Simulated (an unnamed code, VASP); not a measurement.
**SiNi2: VASP beside the unnamed code**

INCAR

```
PREC = Accurate ; ENCUT = 520
EDIFF = 1E-7 ; ISMEAR = -1
SIGMA = 0.05 ; LREAL = F
LASPH = T ; NELM = 150
ALGO = Fast ; ISIF = 2
LWAVE = F ; LCHARG = T
ISPIN = 2 ; MAGMOM = 1 1 1 1 1 1 1 1 0 0 0 0
LORBIT = 11 ; LMAXMIX = 4
GGA = PS ; LVHAR = T
NBANDS = 64 ; KPAR = 2
```

KPOINTS

```
Automatic mesh
0
Gamma
  6 7 4
```

POSCAR

```
SiNi2
1.0
    4.9900000000      0.0000000000      0.0000000000
    0.0000000000      3.7200000000      0.0000000000
    0.0000000000      0.0000000000      7.0300000000
Ni Si
8 4
Direct
    0.3250000000      0.7500000000      0.9370000000
    0.6750000000      0.2500000000      0.0630000000
    0.1750000000      0.2500000000      0.4370000000
    0.8250000000      0.7500000000      0.5630000000
    0.4580000000      0.7500000000      0.2970000000
    0.5420000000      0.2500000000      0.7030000000
    0.0420000000      0.2500000000      0.7970000000
    0.9580000000      0.7500000000      0.2030000000
    0.7860000000      0.7500000000      0.8860000000
    0.2140000000      0.2500000000      0.1140000000
    0.7140000000      0.2500000000      0.3860000000
    0.2860000000      0.7500000000      0.6140000000
```

The input input.yaml:

```yaml
crystal:
  lattice:
    - [4.99, 0.0, 0.0]
    - [0.0, 3.72, 0.0]
    - [0.0, 0.0, 7.03]
  atoms:
    - { symbol: Ni, position: [0.325, 0.75, 0.937], spin: 1.0 }
    - { symbol: Ni, position: [0.675, 0.25, 0.063], spin: 1.0 }
    - { symbol: Ni, position: [0.175, 0.25, 0.437], spin: 1.0 }
    - { symbol: Ni, position: [0.825, 0.75, 0.563], spin: 1.0 }
    - { symbol: Ni, position: [0.458, 0.75, 0.297], spin: 1.0 }
    - { symbol: Ni, position: [0.542, 0.25, 0.703], spin: 1.0 }
    - { symbol: Ni, position: [0.042, 0.25, 0.797], spin: 1.0 }
    - { symbol: Ni, position: [0.958, 0.75, 0.203], spin: 1.0 }
    - { symbol: Si, position: [0.786, 0.75, 0.886] }
    - { symbol: Si, position: [0.214, 0.25, 0.114] }
    - { symbol: Si, position: [0.714, 0.25, 0.386] }
    - { symbol: Si, position: [0.286, 0.75, 0.614] }
hamiltonian:
  xc: pbesol
  pseudopotentials: { kind: paw }
magnetization:
  spin_polarized: true
kpoints:
  mp_grid: { grid: [6, 7, 4] }
  band_path:
    path:
      - [[0.0, 0.0, 0.0], [0.0, -0.5, 0.0], [-0.5, -0.5, 0.0], [-0.5, 0.0, 0.0], [0.0, 0.0, 0.0], [0.0, 0.0, -0.5], [0.0, -0.5, -0.5], [-0.5, -0.5, -0.5], [-0.5, 0.0, -0.5], [0.0, 0.0, -0.5]]
      - [[-0.5, 0.0, 0.0], [-0.5, 0.0, -0.5]]
      - [[0.0, -0.5, -0.5], [0.0, -0.5, 0.0]]
      - [[-0.5, -0.5, 0.0], [-0.5, -0.5, -0.5]]
    npoints: 10
scf:
  occupations: { method: fermi_dirac, width: 0.05 }
  n_extra_bands: 30
output:
  forces: true
  stress: true
  eigenvalues: true
  fatbands: true
  write_density: true
  write_potential: true
  elf: true
  volumetric_format: npy
```

Alike in both runs: functional PBEsol; k mesh 6 × 7 × 4; occupations fermi-dirac, width 0.05 eV; collinear spin.

```csv
,VASP,unnamed code
version,VASP 6.6.1,unnamed code
potentials or method,"VASP PAW PBE potentials, release 64 (Ni, Si)",unnamed-code PAW
plane-wave cutoff (eV),520,420
valence electrons in the cell,96,160
task,single point,band structure
```

The unnamed code gave:

| Item | Value |
| --- | --- |
| gap on the k mesh at the Fermi level (eV) | none |
| pressure (GPa) | -4.5 |
| traceless stress, the component that is largest in VASP (GPa) | -0.48 |
| rms of the force components (eV/Å) | 0.143 |
| net moment per atom (μB) | 0.00 |

**Question.** Estimate VASP's values.

**Answer.** gap on the k mesh at the Fermi level (eV): none; pressure (GPa): -4.2; traceless stress, the component that is largest in VASP (GPa): -0.54; rms of the force components (eV/Å): 0.143; net moment per atom (μB): 0.00.

VASP's potentials were made for PBE, not for PBEsol. Atom by atom the forces differ by 0.006 eV/Å (rms over components). A gap of «none» marks a metal or a gap that the smearing closes. VASP's potentials hold 96 valence electrons a cell and the unnamed code's 160, so a difference there can come from the potentials and not from the codes.

Run times:

|  | VASP | unnamed code |
| --- | --- | --- |
| wall time | not given | 85 s |
| run on | 2 cores (one MPI rank each) | 4 threads |
| processor | Intel Xeon Platinum 8488C (Sapphire Rapids) | Arm Neoverse V2 |
| launch command | `mpirun -np 2 vasp_std > vasp.out` | `dft run input.yaml --threads 4 --pin off --max-ram 11264MiB --backend cpu --events-out ev --progress --plain --runs-dir out` |

Each run was timed once on a host shared with other jobs, which can slow it. A run may also have computed things that aren't shown. The unnamed code was a development build. These times show the scale of the cost.
